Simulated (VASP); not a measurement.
# Ge (P6_3/mmc) in VASP: further runs

Ge is run at these levels: PBEsol-based global hybrid with 25 % exact exchange, PBE-based screened hybrid with 25 % exact exchange, PBE0, PBEsol; tasks: single point, relaxation of cell and atoms.

Program: VASP 6.6.1. These are calculated values, not measurements. Logs are shortened: lines on timing, memory, paths and dates and some standing lists are left out, and cuts for length are marked.

## 1. The cell of the first run

The structure is hexagonal, space group P6_3/mmc (No. 194). The conventional cell has a = 3.998 Å, b = 3.998 Å, c = 6.599 Å, α = 90.00°, β = 90.00°, γ = 120.00°. Within 3.2 Å of Ge (site symmetry 3m) lie 4 Ge at 2.45 to 2.47 Å.

This isn't the form of Ge at room conditions, which is diamond.

## 2. Single point, PBEsol-based global hybrid with 25 % exact exchange

Contents of POSCAR:

```
Ge
1.0
    3.9975858431      0.0000000000      0.0000000000
   -1.9987929216      3.4620108940      0.0000000000
    0.0000000000      0.0000000000      6.5993779500
Ge
4
Direct
    0.3333333333      0.6666666667      0.9370987500
    0.6666666667      0.3333333333      0.4370987500
    0.3333333333      0.6666666667      0.5629012500
    0.6666666667      0.3333333333      0.0629012500
```

Contents of INCAR.step1:

```
SYSTEM = Ge
PREC     = Accurate       ! precision mode
ENCUT    = 520            ! plane-wave cutoff, eV
EDIFF    = 1E-5           ! SCF threshold, eV
ISMEAR   = -1             ! smearing method
SIGMA    = 0.05           ! smearing width, eV
LREAL    = .FALSE.        ! projectors in reciprocal space
LASPH    = .TRUE.         ! aspherical terms in the spheres
NELM     = 60             ! most SCF steps
ALGO     = Normal         ! electronic algorithm
ISIF     = 2              ! what is computed and relaxed
LWAVE    = .TRUE.         ! write WAVECAR
NBANDS   = 36             ! bands
GGA      = PE             ! functional
```

Contents of INCAR.step2:

```
SYSTEM = Ge
PREC     = Accurate       ! precision mode
ENCUT    = 520            ! plane-wave cutoff, eV
EDIFF    = 1E-7           ! SCF threshold, eV
ISMEAR   = -1             ! smearing method
SIGMA    = 0.05           ! smearing width, eV
LREAL    = .FALSE.        ! projectors in reciprocal space
LASPH    = .TRUE.         ! aspherical terms in the spheres
NELM     = 60             ! most SCF steps
ALGO     = Normal         ! electronic algorithm
ISIF     = 2              ! what is computed and relaxed
LWAVE    = .FALSE.        ! write WAVECAR
LCHARG   = .TRUE.         ! write CHGCAR
GGA      = PS             ! functional
LHFCALC  = .TRUE.         ! exact exchange
AEXX     = 0.25           ! exact-exchange fraction
PRECFOCK = Normal       
LELF     = .TRUE.         ! ELF
LVHAR    = .TRUE.       
NBANDS   = 36             ! bands
ISTART   = 1
```

Contents of KPOINTS:

```
Automatic mesh
0
G
  4 4 2
  0 0 0
```

Potentials or basis: VASP PAW PBE potentials, release 64 (Ge_d).

Command:

```
$ cat potpaw_PBE.64/Ge_d/POTCAR > POTCAR
$ cp INCAR.step1 INCAR
$ mpirun -np 1 vasp_std > vasp.out
$ cp INCAR.step2 INCAR
$ mpirun -np 1 vasp_std > vasp.out
```

OUTCAR:

```text
SYSTEM = Ge
   PREC = Accurate
   ENCUT = 520
   EDIFF = 1E-7
   ISMEAR = -1
   LREAL = .FALSE.
   LASPH = .TRUE.
   NELM = 60
   ISIF = 2
   GGA = PS
   LHFCALC = .TRUE.
   AEXX = 0.25
   PRECFOCK = Normal
   ISTART = 1

 ion  position               nearest neighbor table
   1  0.333  0.667  0.937-   4 2.45   4 2.45   4 2.45   3 2.47
   2  0.667  0.333  0.437-   3 2.45   3 2.45   3 2.45   4 2.47
   3  0.333  0.667  0.563-   2 2.45   2 2.45   2 2.45   1 2.47
   4  0.667  0.333  0.063-   1 2.45   1 2.45   1 2.45   2 2.47

  LATTYP: Found a hexagonal cell.
 ALAT       =     3.9975858431
 C/A-ratio  =     1.6508408347

  Lattice vectors:

 A1 = (   3.9975858431,   0.0000000000,   0.0000000000)
 A2 = (  -1.9987929216,   3.4620108940,   0.0000000000)
 A3 = (   0.0000000000,   0.0000000000,   6.5993779500)

Analysis of symmetry for initial positions (statically):
=====================================================================
 Subroutine PRICEL returns:
 Original cell was already a primitive cell.

 Routine SETGRP: Setting up the symmetry group for a
 hexagonal supercell.

 Subroutine GETGRP returns: Found 24 space group operations
 (whereof 12 operations were pure point group operations)
 out of a pool of 24 trial point group operations.

The static configuration has the point symmetry D_3d.
 The point group associated with its full space group is D_6h.

Analysis of symmetry for dynamics (positions and initial velocities):
=====================================================================
 Subroutine PRICEL returns:
 Original cell was already a primitive cell.

 Routine SETGRP: Setting up the symmetry group for a
 hexagonal supercell.

 Subroutine GETGRP returns: Found 24 space group operations
 (whereof 12 operations were pure point group operations)
 out of a pool of 24 trial point group operations.

The dynamic configuration has the point symmetry D_3d.
 The point group associated with its full space group is D_6h.

 Subroutine INISYM returns: Found 24 space group operations
 (whereof 12 operations are pure point group operations),
 and found     1 'primitive' translations

----------------------------------------------------------------------------------------

                                     Primitive cell

  volume of cell :      91.3333

  direct lattice vectors                    reciprocal lattice vectors
     3.997585843  0.000000000  0.000000000     0.250150976  0.144424733  0.000000000
    -1.998792922  3.462010894  0.000000000     0.000000000  0.288849467  0.000000000
     0.000000000  0.000000000  6.599377950     0.000000000  0.000000000  0.151529433

  length of vectors
     3.997585843  3.997585843  6.599377950     0.288849467  0.288849467  0.151529433

  position of ions in fractional coordinates (direct lattice)
     0.333333333  0.666666667  0.937098750
     0.666666667  0.333333333  0.437098750
     0.333333333  0.666666667  0.562901250
     0.666666667  0.333333333  0.062901250

  ion indices of the primitive-cell ions
   primitive index   ion index
                 1           1
                 2           2
                 3           3
                 4           4

----------------------------------------------------------------------------------------

 KPOINTS: Automatic mesh

Automatic generation of k-mesh.
 Grid dimensions read from file:
 generate k-points for:    4    4    2

 Generating k-lattice:

  Cartesian coordinates                     Fractional coordinates (reciprocal lattice)
     0.062537744  0.036106183  0.000000000     0.250000000 -0.000000000  0.000000000
     0.000000000  0.072212367  0.000000000     0.000000000  0.250000000  0.000000000
     0.000000000  0.000000000  0.075764717     0.000000000  0.000000000  0.500000000

  Length of vectors
     0.072212367  0.072212367  0.075764717

  Shift w.r.t. Gamma in fractional coordinates (k-lattice)
     0.000000000  0.000000000  0.000000000

 Subroutine IBZKPT returns following result:
 ===========================================

 Found      8 irreducible k-points:

 Following reciprocal coordinates:
            Coordinates               Weight
  0.000000  0.000000  0.000000      1.000000
  0.250000  0.000000  0.000000      6.000000
  0.500000  0.000000  0.000000      3.000000
  0.250000  0.250000  0.000000      6.000000
  0.000000  0.000000  0.500000      1.000000
  0.250000  0.000000  0.500000      6.000000
  0.500000  0.000000  0.500000      3.000000
  0.250000  0.250000  0.500000      6.000000
   k-points           NKPTS =      8   k-points in BZ     NKDIM =     32   number of bands    NBANDS=     36
   number of dos      NEDOS =    301   number of ions     NIONS =      4
   total plane-waves  NPLWV =  45000
   dimension x,y,z NGX =    30 NGY =   30 NGZ =   50
   dimension x,y,z NGXF=    60 NGYF=   60 NGZF=  100
   ions per type =               4
   NGX,Y,Z   is equivalent  to a cutoff of  12.48, 12.48, 12.60 a.u.
   NGXF,Y,Z  is equivalent  to a cutoff of  24.95, 24.95, 25.19 a.u.
 SYSTEM =  Ge
   PREC   = accura    normal or accurate (medium, high low for compatibility)
   ISTART =      1    job   : 0-new  1-cont  2-samecut
   ICHARG =      0    charge: 1-file 2-atom 10-const
   ISPIN  =      1    spin polarized calculation?
   LNONCOLLINEAR =      F non collinear calculations
   LSORBIT =      F    spin-orbit coupling
   LASPH  =      T    aspherical Exc in radial PAW
   ENCUT  =  520.0 eV  38.22 Ry    6.18 a.u.   7.43  7.43 12.27*2*pi/ulx,y,z
   NELM   =     60;   NELMIN=  2; NELMDL=  0     # of ELM steps
   EDIFF  = 0.1E-06   stopping-criterion for ELM
   LREAL  =      F    real-space projection
   EDIFFG = 0.1E-05   stopping-criterion for IOM
   NSW    =      0    number of steps for IOM
   IBRION =     -1    ionic relax: 0-MD 1-quasi-New 2-CG
   NFREE  =      0    steps in history (QN), initial steepest desc. (CG)
   ISIF   =      2    stress and relaxation
   ISYM   =      3    0-nonsym 1-usesym 2-fastsym
   POTIM  = 0.5000    time-step for ionic-motion
   TEBEG  =    0.0;   TEEND  =   0.0 temperature during run
   PSTRESS=    0.0 pullay stress
   NELECT =      56.0000    total number of electrons
   NUPDOWN=      -1.0000    fix difference up-down
   EMIN   =  10.00;   EMAX   =-10.00  energy-range for DOS
   EFERMI =   0.00;   METHOD = LEGACY
   ISMEAR =    -1;   SIGMA  =   0.05  broadening in eV -4-tet -1-fermi 0-gaus
   EFERMI_NEDOS =   21; number of points for ismear=-14 and -15
   IALGO  =     38    algorithm
   IMIX   =      1    mixing-type and parameters
     AMIX     =   0.40;   BMIX     =  1.00
     AMIX_MAG =   1.60;   BMIX_MAG =  1.00
  volume/ion in A,a.u.               =      22.83       154.09
  Fermi-wavevector in a.u.,A,eV,Ry     =   1.390789  2.628209 26.317650  1.934293
  Thomas-Fermi vector in A             =   2.514690
   LORBIT       =      0    0 simple, 1 ext, 2 COOP (PROOUT), +10 PAW based schemes
   GGA     = PS    functional components
   LHFCALC =     T    Hartree Fock is set to
   PRECFOCK=normal    Normal, Fast or Accurate (Low or Medium for compatibility)
   ENCUT4O =  -1.0   cutoff for four orbital integrals eV
   NKREDX  =     1    reduce k-point grid by
   NKREDY  =     1    reduce k-point grid by
   NKREDZ  =     1    reduce k-point grid by
   AEXX    =    0.2500 exact exchange contribution
   HFSCREEN=    0.0000 screening length (either q_TF or 0.3 A-1)
   HFSCREENC=   0.0000 screening length for correlation (either q_TF or 0.3 A-1)
   ENCUTFOCK=  -1.0 apply spherical cutoff to Coloumb kernel
   IVDW    =     0    specifies the selected vdW correction
   LEPSILON=     F    determine dielectric tensor
   LRPA    =     F    only Hartree local field effects (RPA)
 non-spin polarized calculation
  energy-cutoff  :      520.00
  volume of cell :       91.33
 maximum number of plane-waves:      2491
 NGX is ok and might be reduce to    30

 number of electron      56.0000054 magnetization

 Free energy of the ion-electron system (eV)
  ---------------------------------------------------
  ext. energy  EPLUGINS =         0.00000000
  ---------------------------------------------------
  free energy    TOTEN  =       -24.34215111 eV

  energy without entropy =      -24.34214911  energy(sigma->0) =      -24.34215011

 E-fermi :   4.8674     XC(G=0):  -7.9552

 val. band max:        4.3064222750   @ k =   0.0000   0.0000   0.0000
 cond. band min:       5.3937119212   @ k =   0.0000   0.0000   0.0000
 fundamental gap:      1.0872896461
 Fermi energy:         4.8674285465

 k-point     1 :       0.0000    0.0000    0.0000
  band No.  band energies     occupation
      1     -23.8518      2.00000
      2     -23.8518      2.00000
      3     -23.8220      2.00000
      4     -23.8114      2.00000
      5     -23.8114      2.00000
      6     -23.8098      2.00000
[... 28 lines left out ...]
     35      10.2842      0.00000
     36      11.6537      0.00000

 k-point     2 :       0.2500    0.0000    0.0000
  band No.  band energies     occupation
      1     -23.8742      2.00000
      2     -23.8582      2.00000
      3     -23.8444      2.00000
      4     -23.8246      2.00000
      5     -23.8067      2.00000
      6     -23.7800      2.00000
[... 28 lines left out ...]
     35      12.3024      0.00000
     36      12.6834      0.00000

 k-point     3 :       0.5000    0.0000    0.0000
  band No.  band energies     occupation
      1     -23.8724      2.00000
      2     -23.8657      2.00000
      3     -23.8597      2.00000
      4     -23.8317      2.00000
      5     -23.7850      2.00000
      6     -23.7662      2.00000
[... 28 lines left out ...]
     35      13.1769      0.00000
     36      13.7169      0.00000

 k-point     4 :       0.2500    0.2500    0.0000
  band No.  band energies     occupation
      1     -23.8749      2.00000
      2     -23.8719      2.00000
      3     -23.8613      2.00000
      4     -23.8462      2.00000
      5     -23.7672      2.00000
      6     -23.7497      2.00000
[... 28 lines left out ...]
     35      11.5914      0.00000
     36      12.6707      0.00000

 k-point     5 :       0.0000    0.0000    0.5000
  band No.  band energies     occupation
      1     -23.8360      2.00000
      2     -23.8360      2.00000
      3     -23.8360      2.00000
      4     -23.8360      2.00000
      5     -23.8147      2.00000
      6     -23.8147      2.00000
[... 28 lines left out ...]
     35      11.4228      0.00000
     36      11.4228      0.00000

 k-point     6 :       0.2500    0.0000    0.5000
  band No.  band energies     occupation
      1     -23.8502      2.00000
      2     -23.8502      2.00000
      3     -23.8438      2.00000
      4     -23.8438      2.00000
      5     -23.8046      2.00000
      6     -23.8046      2.00000
[... 28 lines left out ...]
     35      11.4841      0.00000
     36      11.4841      0.00000

 k-point     7 :       0.5000    0.0000    0.5000
  band No.  band energies     occupation
      1     -23.8523      2.00000
      2     -23.8523      2.00000
      3     -23.8472      2.00000
      4     -23.8472      2.00000
      5     -23.7915      2.00000
      6     -23.7915      2.00000
[... 28 lines left out ...]
     35      13.4371      0.00000
     36      13.4371      0.00000

 k-point     8 :       0.2500    0.2500    0.5000
  band No.  band energies     occupation
      1     -23.8595      2.00000
      2     -23.8595      2.00000
      3     -23.8519      2.00000
      4     -23.8519      2.00000
      5     -23.7873      2.00000
      6     -23.7873      2.00000
[... 28 lines left out ...]
     35      11.3367      0.00000
     36      11.3367      0.00000

------------------------ aborting loop because EDIFF is reached ----------------------------------------

  FORCE on cell =-STRESS in cart. coord.  units (eV):
  Direction    XX          YY          ZZ          XY          YZ          ZX
  --------------------------------------------------------------------------------------
  -------------------------------------------------------------------------------------
  Total       -0.8839538     -0.8839538     -1.7773818      0.0000000      0.0000000     -0.0000000
  in kB      -15.5063970    -15.5063970    -31.1789933      0.0000000      0.0000000     -0.0000000
  external PRESSURE =     -20.7305958 kB  Pullay stress =       0.0000000 kB

 VOLUME and BASIS-vectors are now :
 -----------------------------------------------------------------------------
  energy-cutoff  :      520.00
  volume of cell :       91.33
      direct lattice vectors                 reciprocal lattice vectors
     3.997585843  0.000000000  0.000000000     0.250150976  0.144424733  0.000000000
    -1.998792922  3.462010894  0.000000000     0.000000000  0.288849467  0.000000000
     0.000000000  0.000000000  6.599377950     0.000000000  0.000000000  0.151529433

 POSITION                                       TOTAL-FORCE (eV/Angst)
 -----------------------------------------------------------------------------------
     -0.00000      2.30801      6.18427         0.000000     -0.000000      0.025613
      1.99879      1.15400      2.88458         0.000000      0.000000      0.025613
     -0.00000      2.30801      3.71480         0.000000      0.000000     -0.025613
      1.99879      1.15400      0.41511        -0.000000     -0.000000     -0.025613
 -----------------------------------------------------------------------------------
    total drift:                                0.000000      0.000000      0.000000

  FREE ENERGIE OF THE ION-ELECTRON SYSTEM (eV)
  ---------------------------------------------------
  free  energy   TOTEN  =       -24.3421511054 eV

  energy  without entropy=      -24.3421491068  energy(sigma->0) =      -24.34215011
```

Wall time 56 min (1 thread of AMD EPYC 7R13 (Zen 3), shared host); peak memory 0.22 GiB.

Results:

```yaml
Free_energy: -24.3422 eV
Pressure: -2.1 GPa
Largest_force: 0.026 eV/Å
Band_gap_on_the_k_mesh: 1.09 eV
```

Forces on the atoms (eV/Å):
```
Ge   0.000  0.000  0.026
Ge   0.000  0.000  0.026
Ge   0.000  0.000 -0.026
Ge   0.000  0.000 -0.026
```

Stress tensor (GPa, compression positive):
```
-1.55  0.00  0.00
 0.00 -1.55  0.00
 0.00  0.00 -3.12
```

Levels at points of the mesh, in eV from the valence-band top:
| k point | band 26 | band 27 | band 28 | band 29 | band 30 | band 31 |
| --- | --- | --- | --- | --- | --- | --- |
| (0.00, 0.00, 0.00) | -0.25 | 0.00 | 0.00 | 1.09 | 1.40 | 3.49 |
| (0.50, 0.00, 0.00) | -3.51 | -3.15 | -1.72 | 1.60 | 2.93 | 4.73 |
| (0.00, 0.00, 0.50) | -1.06 | -1.06 | -1.06 | 1.93 | 1.93 | 4.68 |
| (0.50, 0.00, 0.50) | -2.86 | -2.78 | -2.78 | 1.63 | 1.63 | 3.27 |

Caveat: the k points lie up to 0.48 Å⁻¹ apart; the PAW data sets were made with another functional, which shifts forces and pressure a little.

## 3. Single point, PBE-based screened hybrid with 25 % exact exchange

POSCAR is that of step 2.

Contents of INCAR.step1:

```
ALGO = Normal ; EDIFF = 1E-5
ENCUT = 520 ; GGA = PE
ISIF = 2 ; ISMEAR = -1
LASPH = True ; LCHARG = False
LREAL = False ; LWAVE = True
NBANDS = 36 ; NELM = 60
PREC = Accurate ; SIGMA = 0.05
```

Contents of INCAR.step2:

```
AEXX = 0.25 ; ALGO = Normal
EDIFF = 1E-6 ; ENCUT = 520
GGA = PE ; HFSCREEN = 0.3
ISIF = 2 ; ISMEAR = -1
ISTART = 1 ; LASPH = True
LCHARG = False ; LHFCALC = True
LREAL = False ; LWAVE = False
NBANDS = 36 ; NELM = 60
PREC = Accurate ; PRECFOCK = Normal
SIGMA = 0.05
```

Contents of KPOINTS:

```
k-points
0
Gamma
  4 4 2
```

Potentials or basis: VASP PAW PBE potentials, release 64 (Ge_d).

Command:

```
$ cat potpaw_PBE.64/Ge_d/POTCAR > POTCAR
$ cp INCAR.step1 INCAR
$ mpirun -np 1 vasp_std > vasp.out
$ cp INCAR.step2 INCAR
$ mpirun -np 1 vasp_std > vasp.out
```

Run time: 47 min. Hardware: 1 thread of AMD EPYC 7R13 (Zen 3), shared host; peak memory 0.31 GiB.

Results (log left out):

| Quantity | Value |
| --- | --- |
| Free energy | -20.4251 eV |
| Pressure | 0.7 GPa |
| Largest force | 0.019 eV/Å |
| Band gap on the k mesh | 0.29 eV |

Forces on the atoms (eV/Å):
```
Ge   0.000  0.000  0.019
Ge   0.000  0.000  0.019
Ge   0.000  0.000 -0.019
Ge   0.000  0.000 -0.019
```

Stress tensor (GPa, compression positive):
```
 1.30  0.00  0.00
 0.00  1.30  0.00
 0.00  0.00 -0.46
```

Levels at points of the mesh, in eV from the valence-band top:
| k point | band 24 | band 25 | band 26 | band 27 | band 28 | band 29 | band 30 | band 31 | band 32 | band 33 |
| --- | --- | --- | --- | --- | --- | --- | --- | --- | --- | --- |
| (0.00, 0.00, 0.00) | -1.72 | -1.72 | -0.27 | 0.00 | 0.00 | 0.29 | 0.59 | 2.62 | 2.62 | 3.18 |
| (0.50, 0.00, 0.00) | -7.33 | -5.02 | -3.42 | -3.07 | -1.68 | 0.81 | 2.10 | 3.91 | 4.12 | 4.85 |
| (0.00, 0.00, 0.50) | -5.17 | -1.04 | -1.04 | -1.04 | -1.04 | 1.11 | 1.11 | 3.79 | 3.79 | 3.79 |
| (0.50, 0.00, 0.50) | -8.58 | -2.80 | -2.80 | -2.71 | -2.71 | 0.84 | 0.84 | 2.43 | 2.43 | 6.69 |

Caveat: the k points lie up to 0.48 Å⁻¹ apart; the PAW data sets were made with another functional, which shifts forces and pressure a little.

## 4. Single point, PBE0

POSCAR is that of step 3.

Contents of INCAR.step1:

```
SYSTEM = Ge
PREC = Accurate
ENCUT = 520
EDIFF = 1E-5
ISMEAR = -1
SIGMA = 0.05
LREAL = .FALSE.
LASPH = .TRUE.
NELM = 100
ALGO = Normal
ISIF = 2
LWAVE = .TRUE.
LCHARG = .FALSE.
NBANDS = 36
GGA = PE
KPAR = 8
```

Contents of INCAR.step2:

```
SYSTEM = Ge
PREC = Accurate
ENCUT = 520
EDIFF = 1E-6
ISMEAR = -1
SIGMA = 0.05
LREAL = .FALSE.
LASPH = .TRUE.
NELM = 100
ALGO = Normal
ISIF = 2
LWAVE = .FALSE.
LCHARG = .FALSE.
GGA = PE
LHFCALC = .TRUE.
AEXX = 0.25
PRECFOCK = Normal
NBANDS = 36
ISTART = 1
KPAR = 8
```

Contents of KPOINTS:

```
Automatic mesh
0
G
  6 6 4
  0 0 0
```

Command:

```
$ cat potpaw_PBE.64/Ge_d/POTCAR > POTCAR
$ cp INCAR.step1 INCAR
$ mpirun -np 8 vasp_std > vasp.out
$ cp INCAR.step2 INCAR
$ mpirun -np 8 vasp_std > vasp.out
```

It took 58 min on 8 MPI ranks of Intel Xeon Platinum 8488C (Sapphire Rapids), shared host; peak memory 0.31 GiB.

It converged, with:

```
Free energy            : -23.2631 eV
Pressure               : 0.1 GPa
Band gap on the k mesh : 1.02 eV
```

Stress tensor (GPa, compression positive):
```
 0.15  0.00  0.00
 0.00  0.15  0.00
 0.00  0.00 -0.13
```

Levels at points of the mesh, in eV from the valence-band top:
```
           k point  band 26  band 27  band 28  band 29  band 30  band 31
(0.00, 0.00, 0.00)    -0.27     0.00     0.00     1.02     1.29     3.44
(0.50, 0.00, 0.00)    -3.53    -3.20    -1.73     1.57     2.88     4.72
(0.00, 0.00, 0.50)    -1.07    -1.07    -1.07     1.86     1.86     4.62
(0.50, 0.00, 0.50)    -2.90    -2.80    -2.80     1.58     1.58     3.23
```

Caveat: the PAW data sets were made with another functional, which shifts forces and pressure a little. A k mesh can miss the band edges.

(Part 1 of 2 ends here.)

The gap in the log of VASP goes by the Fermi energy; the results here count the filled bands.